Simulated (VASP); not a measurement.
# Co (Fd-3m) in VASP: further runs

The runs below take Co through relaxation of cell and atoms, single point, with PBEsol.

Everything below comes from runs of VASP 6.6.1. Logs are shortened: lines on timing, memory, paths and dates and some standing lists are left out, and cuts for length are marked.

## (1) The cell of the first run

The structure is cubic, space group Fd-3m (No. 227). The conventional cell has a = 4.841 Å, b = 4.841 Å, c = 4.841 Å, α = 90.00°, β = 90.00°, γ = 90.00°. Within 2.8 Å of Co (site symmetry -43m) lie 4 Co at 2.10 Å.

## (2) Relaxation of cell and atoms, PBEsol

Input file INCAR:

```
  PREC = Accurate
  ENCUT = 600
  EDIFF = 1E-6
  ISMEAR = 0
  SIGMA = 0.1
  LREAL = F
  LASPH = T
  NELM = 60
  ALGO = Fast
  ISIF = 3
  LWAVE = F
  LCHARG = F
  GGA = PS
  IBRION = 2
  NSW = 100
  EDIFFG = -0.01
```

Input file KPOINTS:

```
Automatic mesh
0
Gamma
  20 20 20
```

Input file POSCAR:

```
Co
1.0
    0.0000000000      2.4205250217      2.4205250217
    2.4205250217      0.0000000000      2.4205250217
    2.4205250217      2.4205250217      0.0000000000
Co
2
Direct
    0.0000000000      0.0000000000      0.0000000000
    0.2500000000      0.2500000000      0.2500000000
```

Potentials or basis: VASP PAW PBE potentials, release 64 (Co).

On the command line:

```
$ cat potpaw_PBE.64/Co/POTCAR > POTCAR
$ mpirun -np 1 vasp_std > vasp.out
```

OUTCAR:

```text
PREC = Accurate
   ENCUT = 600
   EDIFF = 1E-6
   ISMEAR = 0
   LREAL = F
   LASPH = T
   NELM = 60
   ISIF = 3
   GGA = PS
   IBRION = 2
   NSW = 100
   EDIFFG = -0.01

 ion  position               nearest neighbor table
   1  0.000  0.000  0.000-   2 2.10   2 2.10   2 2.10   2 2.10
   2  0.250  0.250  0.250-   1 2.10   1 2.10   1 2.10   1 2.10

  LATTYP: Found a face centered cubic cell.
 ALAT       =     4.8410500434

  Lattice vectors:

 A1 = (   0.0000000000,   2.4205250217,   2.4205250217)
 A2 = (   2.4205250217,   0.0000000000,   2.4205250217)
 A3 = (   2.4205250217,   2.4205250217,   0.0000000000)

Analysis of symmetry for initial positions (statically):
=====================================================================
 Subroutine PRICEL returns:
 Original cell was already a primitive cell.

 Routine SETGRP: Setting up the symmetry group for a
 face centered cubic supercell.

 Subroutine GETGRP returns: Found 48 space group operations
 (whereof 24 operations were pure point group operations)
 out of a pool of 48 trial point group operations.

The static configuration has the point symmetry T_d .
 The point group associated with its full space group is O_h .

Analysis of symmetry for dynamics (positions and initial velocities):
=====================================================================
 Subroutine PRICEL returns:
 Original cell was already a primitive cell.

 Routine SETGRP: Setting up the symmetry group for a
 face centered cubic supercell.

 Subroutine GETGRP returns: Found 48 space group operations
 (whereof 24 operations were pure point group operations)
 out of a pool of 48 trial point group operations.

The dynamic configuration has the point symmetry T_d .
 The point group associated with its full space group is O_h .

 Subroutine INISYM returns: Found 48 space group operations
 (whereof 24 operations are pure point group operations),
 and found     1 'primitive' translations

----------------------------------------------------------------------------------------

                                     Primitive cell

  volume of cell :      28.3634

  direct lattice vectors                    reciprocal lattice vectors
     0.000000000  2.420525022  2.420525022    -0.206566755  0.206566755  0.206566755
     2.420525022  0.000000000  2.420525022     0.206566755 -0.206566755  0.206566755
     2.420525022  2.420525022  0.000000000     0.206566755  0.206566755 -0.206566755

  length of vectors
     3.423139314  3.423139314  3.423139314     0.357784115  0.357784115  0.357784115

  position of ions in fractional coordinates (direct lattice)
     0.000000000  0.000000000  0.000000000
     0.250000000  0.250000000  0.250000000

  ion indices of the primitive-cell ions
   primitive index   ion index
                 1           1
                 2           2

----------------------------------------------------------------------------------------

 KPOINTS: Automatic mesh

Automatic generation of k-mesh.
 Grid dimensions read from file:
 generate k-points for:   20   20   20

 Generating k-lattice:

  Cartesian coordinates                     Fractional coordinates (reciprocal lattice)
    -0.010328338  0.010328338  0.010328338     0.050000000  0.000000000  0.000000000
     0.010328338 -0.010328338  0.010328338     0.000000000  0.050000000  0.000000000
     0.010328338  0.010328338 -0.010328338     0.000000000  0.000000000  0.050000000

  Length of vectors
     0.017889206  0.017889206  0.017889206

  Shift w.r.t. Gamma in fractional coordinates (k-lattice)
     0.000000000  0.000000000  0.000000000

 Subroutine IBZKPT returns following result:
 ===========================================

 Found    256 irreducible k-points:

 Following reciprocal coordinates:
            Coordinates               Weight
  0.000000  0.000000  0.000000      1.000000
  0.050000  0.000000  0.000000      8.000000
  0.100000  0.000000  0.000000      8.000000
  0.150000  0.000000  0.000000      8.000000
  0.200000  0.000000  0.000000      8.000000
  0.250000  0.000000  0.000000      8.000000
[... 16 lines left out ...]
 -0.400000  0.050000  0.000000     24.000000
 -0.350000  0.050000  0.000000     24.000000
 [... further k-points ...]
   k-points           NKPTS =    256   k-points in BZ     NKDIM =    256   number of bands    NBANDS=     13
   number of dos      NEDOS =    301   number of ions     NIONS =      2
   total plane-waves  NPLWV =  21952
   dimension x,y,z NGX =    28 NGY =   28 NGZ =   28
   dimension x,y,z NGXF=    56 NGYF=   56 NGZF=   56
   ions per type =               2
   NGX,Y,Z   is equivalent  to a cutoff of  13.60, 13.60, 13.60 a.u.
   NGXF,Y,Z  is equivalent  to a cutoff of  27.20, 27.20, 27.20 a.u.
 SYSTEM =  unknown system
   PREC   = accura    normal or accurate (medium, high low for compatibility)
   ISTART =      0    job   : 0-new  1-cont  2-samecut
   ICHARG =      2    charge: 1-file 2-atom 10-const
   ISPIN  =      1    spin polarized calculation?
   LNONCOLLINEAR =      F non collinear calculations
   LSORBIT =      F    spin-orbit coupling
   LASPH  =      T    aspherical Exc in radial PAW
   ENCUT  =  600.0 eV  44.10 Ry    6.64 a.u.   6.84  6.84  6.84*2*pi/ulx,y,z
   NELM   =     60;   NELMIN=  2; NELMDL= -5     # of ELM steps
   EDIFF  = 0.1E-05   stopping-criterion for ELM
   LREAL  =      F    real-space projection
   EDIFFG = -.1E-01   stopping-criterion for IOM
   NSW    =    100    number of steps for IOM
   IBRION =      2    ionic relax: 0-MD 1-quasi-New 2-CG
   NFREE  =      1    steps in history (QN), initial steepest desc. (CG)
   ISIF   =      3    stress and relaxation
   ISYM   =      2    0-nonsym 1-usesym 2-fastsym
   POTIM  = 0.5000    time-step for ionic-motion
   TEBEG  =    0.0;   TEEND  =   0.0 temperature during run
   PSTRESS=    0.0 pullay stress
   NELECT =      18.0000    total number of electrons
   NUPDOWN=      -1.0000    fix difference up-down
   EMIN   =  10.00;   EMAX   =-10.00  energy-range for DOS
   EFERMI =   0.00;   METHOD = LEGACY
   ISMEAR =     0;   SIGMA  =   0.10  broadening in eV -4-tet -1-fermi 0-gaus
   EFERMI_NEDOS =   21; number of points for ismear=-14 and -15
   IALGO  =     68    algorithm
   IMIX   =      4    mixing-type and parameters
     AMIX     =   0.40;   BMIX     =  1.00
     AMIX_MAG =   1.60;   BMIX_MAG =  1.00
  volume/ion in A,a.u.               =      14.18        95.70
  Fermi-wavevector in a.u.,A,eV,Ry     =   1.406844  2.658551 26.928806  1.979211
  Thomas-Fermi vector in A             =   2.529164
   LORBIT       =      0    0 simple, 1 ext, 2 COOP (PROOUT), +10 PAW based schemes
   GGA     = PS    functional components
   LHFCALC =     F    Hartree Fock is set to
   AEXX    =    0.0000 exact exchange contribution
   IVDW    =     0    specifies the selected vdW correction
   LEPSILON=     F    determine dielectric tensor
   LRPA    =     F    only Hartree local field effects (RPA)
 conjugate gradient relaxation of ions
 non-spin polarized calculation
 RMM-DIIS sequential band-by-band and
 Gauss-broadening in eV      SIGMA  =   0.10
  energy-cutoff  :      600.00
  volume of cell :       28.36
 maximum number of plane-waves:       962
   NGX = 13   NGY = 13   NGZ = 13

--------------------------------------- Ionic step        1  -------------------------------------------

 number of electron      18.0000002 magnetization

 Free energy of the ion-electron system (eV)
  ---------------------------------------------------
  ext. energy  EPLUGINS =         0.00000000
  ---------------------------------------------------
  free energy    TOTEN  =       -12.64745331 eV

  energy without entropy =      -12.62615666  energy(sigma->0) =      -12.63680499

------------------------ aborting loop because EDIFF is reached ----------------------------------------

  FORCE on cell =-STRESS in cart. coord.  units (eV):
  Direction    XX          YY          ZZ          XY          YZ          ZX
  --------------------------------------------------------------------------------------
  -------------------------------------------------------------------------------------
  Total       -0.2571057     -0.2571057     -0.2571057      0.0000000      0.0000000      0.0000000
  in kB      -14.5232406    -14.5232406    -14.5232406      0.0000000      0.0000000      0.0000000
  external PRESSURE =     -14.5232406 kB  Pullay stress =       0.0000000 kB
[... 57 lines left out ...]
  energy  without entropy=      -12.6270604242  energy(sigma->0) =      -12.63738530

--------------------------------------- Ionic step        3  -------------------------------------------

 number of electron      18.0000006 magnetization

 Free energy of the ion-electron system (eV)
  ---------------------------------------------------
  ext. energy  EPLUGINS =         0.00000000
  ---------------------------------------------------
  free energy    TOTEN  =       -12.64872161 eV

  energy without entropy =      -12.62777193  energy(sigma->0) =      -12.63824677

 E-fermi :   6.8349     XC(G=0): -11.8412

 val. band max:        6.8336424217   @ k =   0.3000   0.2000   0.1000
 cond. band min:       6.8349027697   @ k =  -0.3000   0.1000   0.0000
 fundamental gap:      0.0012603480
 Fermi energy:         6.8348658055

 k-point     1 :       0.0000    0.0000    0.0000
  band No.  band energies     occupation
      1      -0.4051      2.00000
      2       3.5527      2.00000
      3       3.5527      2.00000
      4       3.7447      2.00000
      5       3.7447      2.00000
      6       3.7447      2.00000
      7       5.6841      2.00000
      8       5.6841      2.00000
      9       5.6841      2.00000
     10       7.1466      0.00001
     11       7.1466      0.00001
     12      20.6601      0.00000
     13      20.6624      0.00000
[... 353 lines left out ...]
 k-point    24 :      -0.3500    0.0500    0.0000
  band No.  band energies     occupation
      1       2.0344      2.00000
      2       3.3691      2.00000
      3       3.5397      2.00000
      4       3.8516      2.00000
      5       3.9766      2.00000
      6       4.1138      2.00000
      7       4.9334      2.00000
      8       5.8659      2.00000
      9       6.1183      2.00000
     10       6.9187      0.23562
     11       7.1003      0.00017
     12      10.1351      0.00000
     13      16.4965      0.00000

 [... further k-points ...]
[... 5 lines left out ...]
  --------------------------------------------------------------------------------------
  -------------------------------------------------------------------------------------
  Total       -0.0155728     -0.0155728     -0.0155728      0.0000000      0.0000000      0.0000000
  in kB       -0.8884342     -0.8884342     -0.8884342      0.0000000      0.0000000      0.0000000
  external PRESSURE =      -0.8884342 kB  Pullay stress =       0.0000000 kB
[... 17 lines left out ...]
  FREE ENERGIE OF THE ION-ELECTRON SYSTEM (eV)
  ---------------------------------------------------
  free  energy   TOTEN  =       -12.6487216116 eV

  energy  without entropy=      -12.6277719336  energy(sigma->0) =      -12.63824677

 reached required accuracy - stopping structural energy minimisation
```

Wall time 2.5 min (1 thread of Intel Xeon 6975P-C (Granite Rapids), shared host); peak memory 0.24 GiB.

What came out:

- Free energy: -12.6487 eV
- Relaxed volume: 14.04 Å³/atom
- Relaxed cell: a = 3.412 Å, b = 3.412 Å, c = 3.412 Å, α = 60.00°, β = 60.00°, γ = 60.00°
- Space group after relaxing (to 0.05 Å): Fd-3m (No. 227)
- Energy gained by relaxing: 0.6 meV/atom
- Ionic steps: 3
- Pressure after relaxing: -0.1 GPa
- Band gap on the k mesh: zero (band 9 reaches 7.33 eV, above the bottom of band 10 at 6.44 eV)

Step by step:
```csv
step,energy change (eV),largest force (eV/Å),pressure (GPa),volume (Å³)
1,0.0000,0.0000,-1.45,28.36
2,-0.0003,0.0000,1.37,27.84
3,-0.0013,0.0000,-0.09,28.08
```

Final structure:
```
Co
1.0
     0.00000    2.41254    2.41254
     2.41254    0.00000    2.41254
     2.41254    2.41254    0.00000
Co
2
Direct
  0.00000 0.00000 0.00000
  0.25000 0.25000 0.25000
```

Caveat: the PAW data sets were made with another functional, which shifts forces and pressure a little; the run has no spin polarisation. Spin polarisation is off, so any magnetic state and its effect on volume and gap are missing.

## (3) Single point, PBEsol, collinear spin, ferromagnetic start

This run uses another cell than the first one: it holds 6 atoms, not 2.

Input file INCAR:

```
SYSTEM = Co
PREC = Accurate
ENCUT = 520
EDIFF = 1E-6
ISMEAR = 0
SIGMA = 0.1
LREAL = .False.
LASPH = .True.
NELM = 150
ALGO = Fast
ISIF = 2
LWAVE = .False.
LCHARG = .False.
ISPIN = 2
MAGMOM = 1.98 1.98 1.91 1.91 1.91 1.91
LORBIT = 11
LMAXMIX = 4
GGA = PS
NBANDS = 40
```

Input file KPOINTS:

```
regular mesh
0
Gamma
  10 10 10
  0 0 0
```

Input file POSCAR:

```
Co
1.0
    0.0000000000      3.2068817966      3.2068817966
    3.2068817966      0.0000000000      3.2068817966
    3.2068817966      3.2068817966      0.0000000000
Co
6
Direct
    0.2500000000      0.2500000000      0.2500000000
    0.0000000000      0.0000000000      0.0000000000
    0.6250000000      0.6250000000      0.1250000000
    0.6250000000      0.1250000000      0.6250000000
    0.1250000000      0.6250000000      0.6250000000
    0.6250000000      0.6250000000      0.6250000000
```

Potentials or basis: VASP PAW PBE potentials, release 64 (Co).

On the command line:

```
$ cat potpaw_PBE.64/Co/POTCAR > POTCAR
$ mpirun -np 1 vasp_std > vasp.out
```

It took 7.8 min on 1 thread of Oxide Virtual Turin-like, shared host; peak memory 0.31 GiB.

It converged, with:

- Free energy: -45.0800 eV
- Pressure: -0.9 GPa
- Net moment: 10.25 μB per cell
- Site moments: Co +1.77, +1.69 μB
- Valence electrons inside the program's atomic spheres: Co 8.01, 8.47

Levels at points of the mesh, in eV from the Fermi level:
Spin up:
```
           k point  band 29  band 30  band 31  band 32  band 33  band 34  band 35  band 36
(0.00, 0.00, 0.00)    -0.20    -0.20    -0.20     1.12     2.73     2.73     2.73     6.45
(0.50, 0.00, 0.00)    -1.29    -1.01    -1.01    -0.20     1.93     2.27     2.27     5.37
(0.50, 0.50, 0.00)    -1.35    -1.35    -1.32    -1.32     1.27     1.27     2.02     2.02
```
Spin down:
```csv
k point,band 20,band 21,band 22,band 23,band 24,band 25
"(0.00, 0.00, 0.00)",-0.53,0.14,0.14,0.14,0.62,0.62
"(0.50, 0.00, 0.00)",-0.58,-0.29,-0.25,-0.25,0.08,0.15
"(0.50, 0.50, 0.00)",-0.46,-0.18,-0.18,-0.07,-0.07,0.41
```

Caveat: the PAW data sets were made with another functional, which shifts forces and pressure a little.
